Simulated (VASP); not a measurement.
A run of VASP 6.6.1 is set up as follows.

The input INCAR:

```
SYSTEM = Ba
ALGO = Normal
DIPOL = 0.5 0.5 0.500
EDIFF = 1E-6
ENCUT = 520
GGA = PE
IDIPOL = 3
ISIF = 2
ISMEAR = -1
LASPH = .TRUE.
LCHARG = .TRUE.
LDIPOL = .TRUE.
LELF = .TRUE.
LREAL = .FALSE.
LVACPOTAV = .TRUE.
LVHAR = .TRUE.
LWAVE = .FALSE.
NBANDS = 28
NELM = 60
PREC = Accurate
SIGMA = 0.05
```

KPOINTS

```
k-points
0
G
  9 9 1
  0 0 0
```

File POSCAR:

```
Ba
1.0
    4.3517731883      0.0000000000      0.0000000000
   -1.4505910628      4.1028911088      0.0000000000
    0.0000000000      0.0000000000     30.6596000000
Ba
4
Direct
    0.2500000000      0.2500000000      0.3286839584
    0.7500000000      0.7500000000      0.4417403387
    0.2500000000      0.2500000000      0.5582597612
    0.7500000000      0.7500000000      0.6713159410
```

Potentials or basis: VASP PAW PBE potentials, release 64 (Ba_sv).

Command:

```console
$ cat potpaw_PBE.64/Ba_sv/POTCAR > POTCAR
$ mpirun -np 1 vasp_std > vasp.out
```

(1) Estimate the largest force.

(2) Predict the band gap on the k mesh.

Answers

(1) 0.010 eV/Å.

(2) zero (bands 20 and 21 overlap by 0.54 eV).

Caveat: spin-orbit coupling is left out, which moves the levels of the heavy elements.

Timing: the PBE single point behind this (4 atoms in its input) took 5.6 min of wall time on one MPI rank of AMD EPYC 9R45 (Zen 5). The host was shared, so the time is rough.
